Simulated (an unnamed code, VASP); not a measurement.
## Re: VASP beside the unnamed code

```xyz
2
Lattice="2.7748 0.0000 0.0000 -1.3874 2.4031 0.0000 0.0000 0.0000 4.4841" Properties=species:S:1:pos:R:3 pbc="T T T"
Re    0.0000    1.6021    1.1210
Re    1.3874    0.8010    3.3631
```

Alike in both runs: functional PBE; k mesh 18 × 18 × 10; occupations gaussian, width 0.1 eV; no spin polarisation.

The unnamed code relaxed the structure, and its values are those at the end. VASP's run is a single point on that final structure, the one shown.

```csv
,VASP,unnamed code
version,VASP 6.6.1,unnamed code
potentials or method,"VASP PAW PBE potentials, release 64 (Re)","scalar-relativistic, plane waves, PAW"
plane-wave cutoff (eV),520,600
valence electrons in the cell,14,30
```

The unnamed code gave:

* gap on the k mesh at the Fermi level (eV): none
* pressure (GPa): 0.0

Task: Estimate VASP's values.

Result: gap on the k mesh at the Fermi level (eV): none; pressure (GPa): -0.5.

A gap of «none» marks a metal or a gap that the smearing closes. With one functional, cell and mesh, what is left measures potentials, basis and numerics. VASP's potentials hold 14 valence electrons a cell and the unnamed code's 30, so a difference there can come from the potentials and not from the codes.

Spin-orbit coupling is off throughout.

Cost of the runs:

|  | VASP | unnamed code |
| --- | --- | --- |
| wall time | not given | 44 s |
| run on | 1 core | 1 thread |
| processor | Intel Xeon 6975P-C (Granite Rapids) | Intel Xeon at 2.7 GHz |
| launch command | `mpirun -np 1 vasp_std > vasp.out` | `dft run input.yaml --threads 1 --pin off --max-ram 3072MiB --backend cpu --events-out ev --progress --plain --runs-dir out` |

Each time is that of a single run on a shared host, so it is rough. The unnamed code's time covers its whole relaxation, of 5 steps. The unnamed code was a development build.
